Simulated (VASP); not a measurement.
# Ge (Fd-3m) in VASP: single point with LDA

Aim: the single point of Ge with LDA.

Program: VASP 6.6.1. These are calculated values, not measurements. Logs are shortened: lines on timing, memory, paths and dates and some standing lists are left out, and cuts for length are marked.

## Step 1: The cell of the first run

It takes space group Fd-3m (No. 227, cubic). Conventional cell: a = 5.622 Å, b = 5.622 Å, c = 5.622 Å, α = 90.00°, β = 90.00°, γ = 90.00°. Within 3.2 Å of Ge (site symmetry -43m) lie 4 Ge at 2.43 Å.

## Step 2: Single point, LDA

Input file INCAR:

```
SYSTEM = Ge
PREC = Accurate
ENCUT = 500
EDIFF = 1E-6
ISMEAR = 0
SIGMA = 0.1
LREAL = .False.
LASPH = .True.
NELM = 120
ALGO = Normal
ISIF = 2
LWAVE = .False.
LCHARG = .True.
GGA = CA
LELF = .True.
LVHAR = .True.
NBANDS = 21
GGA_COMPAT = .False.
```

Input file KPOINTS:

```
regular mesh
0
Gamma
  12 12 12
  0 0 0
```

Input file POSCAR:

```
Ge
1.0
    0.0000000000      2.8107739348      2.8107739348
    2.8107739348      0.0000000000      2.8107739348
    2.8107739348      2.8107739348      0.0000000000
Ge
2
Direct
    0.0000000000      0.0000000000      0.0000000000
    0.2500000000      0.2500000000      0.2500000000
```

Potentials or basis: VASP PAW LDA potentials, release 64 (Ge_d).

Launch:

```sh
$ cat potpaw_LDA.64/Ge_d/POTCAR > POTCAR
$ mpirun -np 1 vasp_std > vasp.out
```

OUTCAR:

```text
SYSTEM = Ge
   PREC = Accurate
   ENCUT = 500
   EDIFF = 1E-6
   ISMEAR = 0
   LREAL = .False.
   LASPH = .True.
   NELM = 120
   ISIF = 2
   GGA = CA

 ion  position               nearest neighbor table
   1  0.000  0.000  0.000-   2 2.43   2 2.43   2 2.43   2 2.43
   2  0.250  0.250  0.250-   1 2.43   1 2.43   1 2.43   1 2.43

  LATTYP: Found a face centered cubic cell.
 ALAT       =     5.6215478696

  Lattice vectors:

 A1 = (   0.0000000000,   2.8107739348,   2.8107739348)
 A2 = (   2.8107739348,   0.0000000000,   2.8107739348)
 A3 = (   2.8107739348,   2.8107739348,   0.0000000000)

Analysis of symmetry for initial positions (statically):
=====================================================================
 Subroutine PRICEL returns:
 Original cell was already a primitive cell.

 Routine SETGRP: Setting up the symmetry group for a
 face centered cubic supercell.

 Subroutine GETGRP returns: Found 48 space group operations
 (whereof 24 operations were pure point group operations)
 out of a pool of 48 trial point group operations.

The static configuration has the point symmetry T_d .
 The point group associated with its full space group is O_h .

Analysis of symmetry for dynamics (positions and initial velocities):
=====================================================================
 Subroutine PRICEL returns:
 Original cell was already a primitive cell.

 Routine SETGRP: Setting up the symmetry group for a
 face centered cubic supercell.

 Subroutine GETGRP returns: Found 48 space group operations
 (whereof 24 operations were pure point group operations)
 out of a pool of 48 trial point group operations.

The dynamic configuration has the point symmetry T_d .
 The point group associated with its full space group is O_h .

 Subroutine INISYM returns: Found 48 space group operations
 (whereof 24 operations are pure point group operations),
 and found     1 'primitive' translations

----------------------------------------------------------------------------------------

                                     Primitive cell

  volume of cell :      44.4128

  direct lattice vectors                    reciprocal lattice vectors
     0.000000000  2.810773935  2.810773935    -0.177886949  0.177886949  0.177886949
     2.810773935  0.000000000  2.810773935     0.177886949 -0.177886949  0.177886949
     2.810773935  2.810773935  0.000000000     0.177886949  0.177886949 -0.177886949

  length of vectors
     3.975034619  3.975034619  3.975034619     0.308109234  0.308109234  0.308109234

  position of ions in fractional coordinates (direct lattice)
     0.000000000  0.000000000  0.000000000
     0.250000000  0.250000000  0.250000000

  ion indices of the primitive-cell ions
   primitive index   ion index
                 1           1
                 2           2

----------------------------------------------------------------------------------------

 KPOINTS: regular mesh

Automatic generation of k-mesh.
 Grid dimensions read from file:
 generate k-points for:   12   12   12

 Generating k-lattice:

  Cartesian coordinates                     Fractional coordinates (reciprocal lattice)
    -0.014823912  0.014823912  0.014823912     0.083333333  0.000000000  0.000000000
     0.014823912 -0.014823912  0.014823912     0.000000000  0.083333333  0.000000000
     0.014823912  0.014823912 -0.014823912     0.000000000  0.000000000  0.083333333

  Length of vectors
     0.025675769  0.025675769  0.025675769

  Shift w.r.t. Gamma in fractional coordinates (k-lattice)
     0.000000000  0.000000000  0.000000000

 Subroutine IBZKPT returns following result:
 ===========================================

 Found     72 irreducible k-points:

 Following reciprocal coordinates:
            Coordinates               Weight
  0.000000  0.000000  0.000000      1.000000
  0.083333  0.000000  0.000000      8.000000
  0.166667  0.000000  0.000000      8.000000
  0.250000  0.000000  0.000000      8.000000
  0.333333  0.000000  0.000000      8.000000
  0.416667  0.000000  0.000000      8.000000
[... 16 lines left out ...]
  0.500000  0.166667  0.000000     24.000000
 -0.416667  0.166667  0.000000     24.000000
 [... further k-points ...]
   k-points           NKPTS =     72   k-points in BZ     NKDIM =     72   number of bands    NBANDS=     21
   number of dos      NEDOS =    301   number of ions     NIONS =      2
   total plane-waves  NPLWV =  27000
   dimension x,y,z NGX =    30 NGY =   30 NGZ =   30
   dimension x,y,z NGXF=    60 NGYF=   60 NGZF=   60
   ions per type =               2
   NGX,Y,Z   is equivalent  to a cutoff of  12.55, 12.55, 12.55 a.u.
   NGXF,Y,Z  is equivalent  to a cutoff of  25.09, 25.09, 25.09 a.u.
 SYSTEM =  Ge
   PREC   = accura    normal or accurate (medium, high low for compatibility)
   ISTART =      0    job   : 0-new  1-cont  2-samecut
   ICHARG =      2    charge: 1-file 2-atom 10-const
   ISPIN  =      1    spin polarized calculation?
   LNONCOLLINEAR =      F non collinear calculations
   LSORBIT =      F    spin-orbit coupling
   LASPH  =      T    aspherical Exc in radial PAW
   ENCUT  =  500.0 eV  36.75 Ry    6.06 a.u.   7.25  7.25  7.25*2*pi/ulx,y,z
   NELM   =    120;   NELMIN=  2; NELMDL= -5     # of ELM steps
   EDIFF  = 0.1E-05   stopping-criterion for ELM
   LREAL  =      F    real-space projection
   EDIFFG = 0.1E-04   stopping-criterion for IOM
   NSW    =      0    number of steps for IOM
   IBRION =     -1    ionic relax: 0-MD 1-quasi-New 2-CG
   NFREE  =      0    steps in history (QN), initial steepest desc. (CG)
   ISIF   =      2    stress and relaxation
   ISYM   =      2    0-nonsym 1-usesym 2-fastsym
   POTIM  = 0.5000    time-step for ionic-motion
   TEBEG  =    0.0;   TEEND  =   0.0 temperature during run
   PSTRESS=    0.0 pullay stress
   NELECT =      28.0000    total number of electrons
   NUPDOWN=      -1.0000    fix difference up-down
   EMIN   =  10.00;   EMAX   =-10.00  energy-range for DOS
   EFERMI =   0.00;   METHOD = LEGACY
   ISMEAR =     0;   SIGMA  =   0.10  broadening in eV -4-tet -1-fermi 0-gaus
   EFERMI_NEDOS =   21; number of points for ismear=-14 and -15
   IALGO  =     38    algorithm
   IMIX   =      4    mixing-type and parameters
     AMIX     =   0.40;   BMIX     =  1.00
     AMIX_MAG =   1.60;   BMIX_MAG =  1.00
  volume/ion in A,a.u.               =      22.21       149.86
  Fermi-wavevector in a.u.,A,eV,Ry     =   1.403756  2.652714 26.810697  1.970531
  Thomas-Fermi vector in A             =   2.526386
   LORBIT       =      0    0 simple, 1 ext, 2 COOP (PROOUT), +10 PAW based schemes
   GGA     = CA    functional components
   LHFCALC =     F    Hartree Fock is set to
   AEXX    =    0.0000 exact exchange contribution
   IVDW    =     0    specifies the selected vdW correction
   LEPSILON=     F    determine dielectric tensor
   LRPA    =     F    only Hartree local field effects (RPA)
 non-spin polarized calculation
 Gauss-broadening in eV      SIGMA  =   0.10
  energy-cutoff  :      500.00
  volume of cell :       44.41
 maximum number of plane-waves:      1158
 NGX is ok and might be reduce to    30

 number of electron      28.0000032 magnetization

 Free energy of the ion-electron system (eV)
  ---------------------------------------------------
  ext. energy  EPLUGINS =         0.00000000
  ---------------------------------------------------
  free energy    TOTEN  =       -10.39085754 eV

  energy without entropy =      -10.39063992  energy(sigma->0) =      -10.39074873

 E-fermi :   4.9463     XC(G=0): -10.3796

 val. band max:        4.9459969653   @ k =   0.0000   0.0000   0.0000
 cond. band min:       5.0386926366   @ k =   0.5000   0.0000   0.0000
 fundamental gap:      0.0926956713
 Fermi energy:         4.9462989908

 k-point     1 :       0.0000    0.0000    0.0000
  band No.  band energies     occupation
      1     -20.0551      2.00000
      2     -20.0551      2.00000
      3     -20.0551      2.00000
      4     -20.0168      2.00000
      5     -20.0168      2.00000
      6     -19.7955      2.00000
[... 13 lines left out ...]
     20      14.5162      0.00000
     21      14.5162      0.00000

 k-point     2 :       0.0833    0.0000    0.0000
  band No.  band energies     occupation
      1     -20.0596      2.00000
      2     -20.0596      2.00000
      3     -20.0539      2.00000
      4     -20.0107      2.00000
      5     -20.0107      2.00000
      6     -19.8024      2.00000
[... 13 lines left out ...]
     20      13.8879      0.00000
     21      13.8879      0.00000

 k-point     3 :       0.1667    0.0000    0.0000
  band No.  band energies     occupation
      1     -20.0676      2.00000
      2     -20.0676      2.00000
      3     -20.0506      2.00000
      4     -19.9985      2.00000
      5     -19.9985      2.00000
      6     -19.8130      2.00000
[... 13 lines left out ...]
     20      13.3023      0.00000
     21      13.3023      0.00000

 k-point     4 :       0.2500    0.0000    0.0000
  band No.  band energies     occupation
      1     -20.0742      2.00000
      2     -20.0742      2.00000
      3     -20.0460      2.00000
      4     -19.9867      2.00000
      5     -19.9867      2.00000
      6     -19.8220      2.00000
[... 13 lines left out ...]
     20      13.2796      0.00000
     21      13.2796      0.00000

 k-point     5 :       0.3333    0.0000    0.0000
  band No.  band energies     occupation
      1     -20.0782      2.00000
      2     -20.0782      2.00000
      3     -20.0414      2.00000
      4     -19.9784      2.00000
      5     -19.9784      2.00000
      6     -19.8278      2.00000
[... 13 lines left out ...]
     20      13.9338      0.00000
     21      13.9338      0.00000
[... 382 lines left out ...]
     20      14.5772      0.00000
     21      15.2845      0.00000

 k-point    22 :       0.4167    0.1667    0.0000
  band No.  band energies     occupation
      1     -20.0940      2.00000
      2     -20.0806      2.00000
      3     -20.0306      2.00000
      4     -19.9679      2.00000
      5     -19.9461      2.00000
      6     -19.8774      2.00000
[... 13 lines left out ...]
     20      15.1773      0.00000
     21      16.1654      0.00000

 k-point    23 :       0.5000    0.1667    0.0000
  band No.  band energies     occupation
      1     -20.0982      2.00000
      2     -20.0844      2.00000
      3     -20.0192      2.00000
      4     -19.9586      2.00000
      5     -19.9499      2.00000
      6     -19.8700      2.00000
[... 13 lines left out ...]
     20      15.9397      0.00000
     21      16.2210      0.00000

 k-point    24 :      -0.4167    0.1667    0.0000
  band No.  band energies     occupation
      1     -20.0984      2.00000
      2     -20.0870      2.00000
      3     -20.0132      2.00000
      4     -19.9597      2.00000
      5     -19.9519      2.00000
      6     -19.8558      2.00000
[... 13 lines left out ...]
     20      14.6466      0.00000
     21      15.2288      0.00000

 [... further k-points ...]

------------------------ aborting loop because EDIFF is reached ----------------------------------------

  FORCE on cell =-STRESS in cart. coord.  units (eV):
  Direction    XX          YY          ZZ          XY          YZ          ZX
  --------------------------------------------------------------------------------------
  -------------------------------------------------------------------------------------
  Total        0.0428541      0.0428541      0.0428541      0.0000000      0.0000000     -0.0000000
  in kB        1.5459505      1.5459505      1.5459505      0.0000000      0.0000000     -0.0000000
  external PRESSURE =       1.5459505 kB  Pullay stress =       0.0000000 kB

 VOLUME and BASIS-vectors are now :
 -----------------------------------------------------------------------------
  energy-cutoff  :      500.00
  volume of cell :       44.41
      direct lattice vectors                 reciprocal lattice vectors
     0.000000000  2.810773935  2.810773935    -0.177886949  0.177886949  0.177886949
     2.810773935  0.000000000  2.810773935     0.177886949 -0.177886949  0.177886949
     2.810773935  2.810773935  0.000000000     0.177886949  0.177886949 -0.177886949

 POSITION                                       TOTAL-FORCE (eV/Angst)
 -----------------------------------------------------------------------------------
      0.00000      0.00000      0.00000         0.000000      0.000000     -0.000000
      1.40539      1.40539      1.40539        -0.000000     -0.000000      0.000000
 -----------------------------------------------------------------------------------
    total drift:                                0.000000      0.000000      0.000000

  FREE ENERGIE OF THE ION-ELECTRON SYSTEM (eV)
  ---------------------------------------------------
  free  energy   TOTEN  =       -10.3908575359 eV

  energy  without entropy=      -10.3906399160  energy(sigma->0) =      -10.39074873
```

It took 84 s on 1 thread of Intel Xeon 8481C, shared host; peak memory 0.17 GiB.

Results:

| Item | Value |
| --- | --- |
| Free energy | -10.3909 eV |
| Pressure | 0.2 GPa |
| Band gap on the k mesh | 0.03 eV |

Levels at points of the mesh, in eV from the valence-band top:
```csv
k point,band 12,band 13,band 14,band 15,band 16,band 17
"(0.00, 0.00, 0.00)",0.00,0.00,0.00,0.03,2.54,2.54
"(0.50, 0.00, 0.00)",-7.73,-1.43,-1.43,0.13,3.73,3.73
"(0.50, 0.50, 0.00)",-9.00,-3.14,-3.14,0.64,0.64,9.57
```

Caveat: the smearing spreads over this small gap.

The gap in the log of VASP goes by the Fermi energy; the results here count the filled bands.